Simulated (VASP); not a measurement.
# BeS (R3m) in VASP: G0W0 quasiparticle levels with PBE

Aim: the G0W0 quasiparticle levels of BeS with PBE.

All numbers are computed with VASP 6.6.1; they aren't measurements. Logs are shortened: lines on timing, memory, paths and dates and some standing lists are left out, and cuts for length are marked.

### Step 1. The cell of the first run

It takes space group R3m (No. 160, trigonal). Conventional cell: a = 3.546 Å, b = 3.546 Å, c = 8.344 Å, α = 90.00°, β = 90.00°, γ = 120.00°. Within 2.8 Å of Be (site symmetry 3m) lie 4 S at 2.10 to 2.16 Å. Within 2.8 Å of S (site symmetry 3m) lie 4 Be at 2.10 to 2.16 Å.

### Step 2. G0W0 quasiparticle levels, PBE

Contents of POSCAR:

```
BeS
1.0
   -0.0657638974      2.4415715199      2.4415715199
    2.4415715199     -0.0657638974      2.4415715199
    2.4415715199      2.4415715199     -0.0657638974
Be S
1 1
Direct
   -0.0011243167     -0.0011243167     -0.0011243167
    0.2511243167      0.2511243167      0.2511243167
```

Contents of INCAR.step1:

```
PREC     = Accurate       # precision mode
ENCUT    = 500            # plane-wave cutoff, eV
EDIFF    = 1E-8           # SCF threshold, eV
ISMEAR   = 0              # smearing method
SIGMA    = 0.01           # smearing width, eV
LREAL    = False          # projectors in reciprocal space
LASPH    = True           # aspherical terms in the spheres
NELM     = 80             # most SCF steps
ALGO     = Normal         # electronic algorithm
LWAVE    = True           # write WAVECAR
LCHARG   = False          # write CHGCAR
GGA      = PE             # functional
```

Contents of INCAR.step2:

```
PREC     = Accurate       # precision mode
ENCUT    = 500            # plane-wave cutoff, eV
EDIFF    = 1E-8           # SCF threshold, eV
ISMEAR   = 0              # smearing method
SIGMA    = 0.01           # smearing width, eV
LREAL    = False          # projectors in reciprocal space
LASPH    = True           # aspherical terms in the spheres
NELM     = 1              # most SCF steps
ALGO     = Exact          # electronic algorithm
LWAVE    = True           # write WAVECAR
LCHARG   = False          # write CHGCAR
GGA      = PE             # functional
NBANDS   = 130            # bands
LOPTICS  = True           # frequency-dependent dielectric function
ISTART   = 1
```

Contents of INCAR.step3:

```
PREC     = Accurate       # precision mode
ENCUT    = 500            # plane-wave cutoff, eV
EDIFF    = 1E-8           # SCF threshold, eV
ISMEAR   = 0              # smearing method
SIGMA    = 0.01           # smearing width, eV
LREAL    = False          # projectors in reciprocal space
LASPH    = True           # aspherical terms in the spheres
ALGO     = EVGW0          # electronic algorithm
LWAVE    = False          # write WAVECAR
LCHARG   = False          # write CHGCAR
GGA      = PE             # functional
NELMGW   = 1            
NBANDS   = 130            # bands
ENCUTGW  = 150.0          # cutoff of the response function
NOMEGA   = 96             # frequency points
PRECFOCK = Fast         
ISTART   = 1            
NBANDSGW = 12           
OMEGAMAX = 20
```

Contents of KPOINTS:

```
Automatic mesh
0
Gamma
  6 6 6
```

Potentials or basis: VASP PAW PBE potentials, release 64 (Be_GW, S_GW).

The run is started by

```console
$ cat potpaw_PBE.64/Be_GW/POTCAR potpaw_PBE.64/S_GW/POTCAR > POTCAR
$ cp INCAR.step1 INCAR
$ mpirun -np 1 vasp_std > vasp.out
$ cp INCAR.step2 INCAR
$ mpirun -np 1 vasp_std > vasp.out
$ cp INCAR.step3 INCAR
$ mpirun -np 1 vasp_std > vasp.out
```

OUTCAR:

```text
PREC = Accurate
   ENCUT = 500
   EDIFF = 1E-8
   ISMEAR = 0
   LREAL = False
   LASPH = True
   GGA = PE
   NELMGW = 1
   ENCUTGW = 150.0
   PRECFOCK = Fast
   ISTART = 1

 ion  position               nearest neighbor table
   1  0.999  0.999  0.999-   2 2.10   2 2.16   2 2.16   2 2.16
   2  0.251  0.251  0.251-   1 2.10   1 2.16   1 2.16   1 2.16

  LATTYP: Found a trigonal (rhomboedric) cell.
 ALAT       =     3.4535297688
 COS(alpha) =     0.4728933894

  Lattice vectors:

 A1 = (  -0.0657638974,   2.4415715199,   2.4415715199)
 A2 = (   2.4415715199,  -0.0657638974,   2.4415715199)
 A3 = (   2.4415715199,   2.4415715199,  -0.0657638974)

Analysis of symmetry for initial positions (statically):
=====================================================================
 Subroutine PRICEL returns:
 Original cell was already a primitive cell.

 Routine SETGRP: Setting up the symmetry group for a
 trigonal (rhombohedral) supercell.

 Subroutine GETGRP returns: Found  6 space group operations
 (whereof  6 operations were pure point group operations)
 out of a pool of 12 trial point group operations.

The static configuration has the point symmetry C_3v.

Analysis of symmetry for dynamics (positions and initial velocities):
=====================================================================
 Subroutine PRICEL returns:
 Original cell was already a primitive cell.

 Routine SETGRP: Setting up the symmetry group for a
 trigonal (rhombohedral) supercell.

 Subroutine GETGRP returns: Found  6 space group operations
 (whereof  6 operations were pure point group operations)
 out of a pool of 12 trial point group operations.

The dynamic configuration has the point symmetry C_3v.

 Subroutine INISYM returns: Found  6 space group operations
 (whereof  6 operations are pure point group operations),
 and found     1 'primitive' translations

----------------------------------------------------------------------------------------

                                     Primitive cell

  volume of cell :      30.2856

  direct lattice vectors                    reciprocal lattice vectors
    -0.065763897  2.441571520  2.441571520    -0.196692594  0.202137173  0.202137173
     2.441571520 -0.065763897  2.441571520     0.202137173 -0.196692594  0.202137173
     2.441571520  2.441571520 -0.065763897     0.202137173  0.202137173 -0.196692594

  length of vectors
     3.453529769  3.453529769  3.453529769     0.346996902  0.346996902  0.346996902

  position of ions in fractional coordinates (direct lattice)
     0.998875683  0.998875683  0.998875683
     0.251124317  0.251124317  0.251124317

  ion indices of the primitive-cell ions
   primitive index   ion index
                 1           1
                 2           2

----------------------------------------------------------------------------------------

 KPOINTS: Automatic mesh

Automatic generation of k-mesh.
 Grid dimensions read from file:
 generate k-points for:    6    6    6

 Generating k-lattice:

  Cartesian coordinates                     Fractional coordinates (reciprocal lattice)
    -0.032782099  0.033689529  0.033689529     0.166666667  0.000000000  0.000000000
     0.033689529 -0.032782099  0.033689529     0.000000000  0.166666667  0.000000000
     0.033689529  0.033689529 -0.032782099     0.000000000  0.000000000  0.166666667

  Length of vectors
     0.057832817  0.057832817  0.057832817

  Shift w.r.t. Gamma in fractional coordinates (k-lattice)
     0.000000000  0.000000000  0.000000000

 Subroutine IBZKPT returns following result:
 ===========================================

 Found     32 irreducible k-points:

 Following reciprocal coordinates:
            Coordinates               Weight
  0.000000  0.000000  0.000000      1.000000
  0.166667  0.000000  0.000000      6.000000
  0.333333 -0.000000 -0.000000      6.000000
  0.500000  0.000000 -0.000000      3.000000
  0.166667  0.166667  0.000000      6.000000
  0.333333  0.166667 -0.000000     12.000000
[... 16 lines left out ...]
  0.500000  0.500000  0.166667      6.000000
 -0.333333  0.500000  0.166667     12.000000
 [... further k-points ...]
   k-points           NKPTS =     32   k-points in BZ     NKDIM =    216   number of bands    NBANDS=    130
   number of dos      NEDOS =    301   number of ions     NIONS =      2
   total plane-waves  NPLWV =  21952
   dimension x,y,z NGX =    28 NGY =   28 NGZ =   28
   dimension x,y,z NGXF=    56 NGYF=   56 NGZF=   56
   ions per type =               1   1
   NGX,Y,Z   is equivalent  to a cutoff of  13.48, 13.48, 13.48 a.u.
   NGXF,Y,Z  is equivalent  to a cutoff of  26.96, 26.96, 26.96 a.u.
 SYSTEM =  unknown system
   PREC   = accura    normal or accurate (medium, high low for compatibility)
   ISTART =      1    job   : 0-new  1-cont  2-samecut
   ICHARG =      0    charge: 1-file 2-atom 10-const
   ISPIN  =      1    spin polarized calculation?
   LNONCOLLINEAR =      F non collinear calculations
   LSORBIT =      F    spin-orbit coupling
   LASPH  =      T    aspherical Exc in radial PAW
   ENCUT  =  500.0 eV  36.75 Ry    6.06 a.u.   6.30  6.30  6.30*2*pi/ulx,y,z
   NELM   =     60;   NELMIN=  2; NELMDL=  0     # of ELM steps
   EDIFF  = 0.1E-07   stopping-criterion for ELM
   LREAL  =      F    real-space projection
   EDIFFG = 0.1E-06   stopping-criterion for IOM
   NSW    =      0    number of steps for IOM
   IBRION =     -1    ionic relax: 0-MD 1-quasi-New 2-CG
   NFREE  =      0    steps in history (QN), initial steepest desc. (CG)
   ISIF   =      0    stress and relaxation
   ISYM   =      3    0-nonsym 1-usesym 2-fastsym
   POTIM  = 0.5000    time-step for ionic-motion
   TEBEG  =    0.0;   TEEND  =   0.0 temperature during run
   PSTRESS=    0.0 pullay stress
   NELECT =       8.0000    total number of electrons
   NUPDOWN=      -1.0000    fix difference up-down
   EMIN   =  10.00;   EMAX   =-10.00  energy-range for DOS
   EFERMI =   0.00;   METHOD = LEGACY
   ISMEAR =     0;   SIGMA  =   0.01  broadening in eV -4-tet -1-fermi 0-gaus
   EFERMI_NEDOS =   21; number of points for ismear=-14 and -15
   IALGO  =     38    algorithm
   IMIX   =      4    mixing-type and parameters
     AMIX     =   0.40;   BMIX     =  1.00
     AMIX_MAG =   1.60;   BMIX_MAG =  1.00
  volume/ion in A,a.u.               =      15.14       102.19
  Fermi-wavevector in a.u.,A,eV,Ry     =   1.050412  1.984990 15.012192  1.103365
  Thomas-Fermi vector in A             =   2.185414
   LORBIT       =      0    0 simple, 1 ext, 2 COOP (PROOUT), +10 PAW based schemes
   GGA     = PE    functional components
   LHFCALC =     T    Hartree Fock is set to
   PRECFOCK=fast      Normal, Fast or Accurate (Low or Medium for compatibility)
   ENCUT4O =  -1.0   cutoff for four orbital integrals eV
   NKREDX  =     1    reduce k-point grid by
   NKREDY  =     1    reduce k-point grid by
   NKREDZ  =     1    reduce k-point grid by
   AEXX    =    1.0000 exact exchange contribution
   HFSCREEN=    0.0000 screening length (either q_TF or 0.3 A-1)
   HFSCREENC=   0.0000 screening length for correlation (either q_TF or 0.3 A-1)
   ENCUTFOCK=  -1.0 apply spherical cutoff to Coloumb kernel
   IVDW    =     0    specifies the selected vdW correction
   LEPSILON=     F    determine dielectric tensor
   LRPA    =     F    only Hartree local field effects (RPA)
   LRPAFORCE           =     F    calculate RPA forces
   ENCUTGW             = 150.0    cutoff for response function in eV
   ENCUTGWSOFT         = 120.0    soft cutoff for Coulomb kernel in GW response function in eV
   ENCUTLF             =  -1.0    cutoff for local field effects
   NELMGW              =     1    number of iterations in solving QP/BSE equation
   NELMHF              =     1    number of iterations in the inner HF iteration
   NKREDLFX            =     1    NKREDLFY  =   1   NKREDLFZ  =   1
 non-spin polarized calculation
 Gauss-broadening in eV      SIGMA  =   0.01
  energy-cutoff  :      500.00
  volume of cell :       30.29
 maximum number of plane-waves:       787
 NGX is ok and might be reduce to    28
  NGX = 14; NGY = 14; NGZ = 14
   NGX = 13   NGY = 13   NGZ = 13
 maximum number of plane-waves:       133
 NGX is ok and might be reduce to    14

 QP shifts <psi_nk| G(iteration)W_0 |psi_nk>: iteration 1
 for sc-GW calculations column KS-energies equals QP-energies in previous step
 and V_xc(KS)=  KS-energies - (<T + V_ion + V_H > + <T+V_H+V_ion>^1  + <V_x>^1)

 k-point   1 :       0.0000    0.0000    0.0000
  band No.  KS-energies  QP-energies   sigma(KS)   V_xc(KS)     V^pw_x(r,r')   Z            occupation Imag(sigma)

      1     -10.0968     -11.0514     -14.0888     -12.7761     -21.2232       0.7272       2.0000       1.4152
      2       3.1415       2.1474     -14.8187     -13.5516     -16.3094       0.7845       2.0000       0.0275
      3       3.1415       2.1474     -14.8187     -13.5516     -16.3094       0.7845       2.0000       0.0275
      4       3.3614       2.3734     -14.9399     -13.6825     -16.4375       0.7857       2.0000       0.0274
      5       8.3968       8.8836      -9.5921     -10.2023      -5.2731       0.7976       0.0000      -0.0581
      6       8.7170       9.4248      -9.4186     -10.3060      -5.1469       0.7976       0.0000      -0.0573
      7       8.7170       9.4248      -9.4186     -10.3060      -5.1469       0.7976       0.0000      -0.0573
      8       9.4297      10.1300      -9.6007     -10.4832      -5.1555       0.7937       0.0000      -0.0609
      9      15.7618      16.5215     -10.2621     -11.2547      -4.8566       0.7654       0.0000      -0.1710
     10      15.7618      16.5215     -10.2621     -11.2547      -4.8566       0.7654       0.0000      -0.1710
     11      17.6491      17.6279      -8.3777      -8.3494      -2.2665       0.7493       0.0000      -0.3861
     12      19.4159      19.5462      -8.3508      -8.5145      -2.2037       0.7956       0.0000      -0.6475

 k-point   2 :       0.1667    0.0000    0.0000
  band No.  KS-energies  QP-energies   sigma(KS)   V_xc(KS)     V^pw_x(r,r')   Z            occupation Imag(sigma)
[... 353 lines left out ...]
      1      -8.1223      -8.8685     -14.8940     -13.8609     -21.4913       0.7224       2.0000       1.0019
      2      -1.1202      -2.4061     -13.4305     -11.6963     -16.3798       0.7415       2.0000       0.0739
      3       0.0274      -1.1660     -13.4887     -11.9187     -15.8870       0.7601       2.0000       0.0525
      4       0.3087      -0.8447     -13.3402     -11.8317     -15.5918       0.7646       2.0000       0.0482
      5       8.3149       8.7319      -9.2474      -9.7661      -5.1390       0.8039       0.0000      -0.0569
      6       9.8645      10.4425      -9.5761     -10.3036      -5.1476       0.7946       0.0000      -0.0639
      7      12.7368      13.4017      -9.7850     -10.6615      -4.3994       0.7585       0.0000      -0.1101
      8      13.5199      14.2527     -10.2564     -11.2304      -4.7568       0.7523       0.0000      -0.1190
      9      16.9854      17.5624     -10.5692     -11.3539      -4.2206       0.7353       0.0000      -0.3430
     10      17.1734      17.9170     -10.5603     -11.5604      -4.3465       0.7436       0.0000      -0.3273
     11      19.5733      20.3592     -10.5572     -11.6016      -3.9835       0.7525       0.0000      -0.5127
     12      20.9603      21.3840     -10.1761     -10.7171      -3.6443       0.7831       0.0000      -0.7548

 [... further k-points ...]
```

Run time: 9.7 min. Hardware: 1 thread of Intel Xeon Platinum 8488C (Sapphire Rapids), shared host; peak memory 0.74 GiB.

Results:

- Quasiparticle gap: 4.38 eV
- Least direct quasiparticle gap: 6.51 eV
- Band gap of the starting levels on the mesh: 3.06 eV
- Least direct gap of the starting levels on the mesh: 5.04 eV

Caveat: the k points lie up to 0.36 Å⁻¹ apart; bands, screening cutoff and mesh are small and nothing is extrapolated, so the quasiparticle values aren't converged.
